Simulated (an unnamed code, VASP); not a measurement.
**One calculation of InSe, two programs**

```
In Se
1.0
     4.03177    0.00000    0.00000
    -2.01589    3.49162    0.00000
     0.00000    0.00000   16.76237
In Se
4 4
Direct
  0.33333 0.66667 0.16666
  0.66667 0.33333 0.66666
  0.33333 0.66667 0.33334
  0.66667 0.33333 0.83334
  0.33333 0.66667 0.58987
  0.66667 0.33333 0.08987
  0.33333 0.66667 0.91013
  0.66667 0.33333 0.41013
```

Alike in both runs: functional PBE; dispersion D3(BJ); k mesh 12 × 12 × 2; occupations gaussian, width 0.02 eV; no spin polarisation.

The unnamed code relaxed the structure, and its values are those at the end. VASP's run is a single point on that final structure, the one shown.

|  | VASP | unnamed code |
| --- | --- | --- |
| version | VASP 6.6.1 | unnamed code |
| potentials or method | VASP PAW PBE potentials, release 64 (In_d, Se) | scalar-relativistic, plane waves, PAW |
| plane-wave cutoff (eV) | 520 | 420 |
| valence electrons in the cell | 76 | 116 |

VASP gave:

| Item | Value |
| --- | --- |
| gap on the k mesh at the Fermi level (eV) | 0.36 |
| least direct gap on the mesh (eV) | 0.36 |
| pressure (GPa) | 0.0 |
| rms of the force components (eV/Å) | 0.008 |

Question: Which values does the unnamed code return?

Answer: gap on the k mesh at the Fermi level (eV): 0.37; least direct gap on the mesh (eV): 0.37; pressure (GPa): 0.0; rms of the force components (eV/Å): 0.001.

VASP's potentials hold 76 valence electrons a cell and the unnamed code's 116, so a difference there can come from the potentials and not from the codes.

Cost of the runs:

|  | unnamed code | VASP |
| --- | --- | --- |
| wall time | 41 s | not given |
| run on | 4 threads | 1 core |
| processor | Intel Xeon Platinum 8259CL (Skylake/Cascade Lake) | Intel Xeon Platinum 8488C (Sapphire Rapids) |
| launch command | `dft run input.yaml --threads 4 --pin off --max-ram 10240MiB --backend cpu --events-out ev --progress --plain --runs-dir out` | `mpirun -np 1 vasp_std > vasp.out` |

Each run was timed once on a host shared with other jobs, which can slow it. The unnamed code's time covers its whole relaxation, of 5 steps. The unnamed code was a development build.
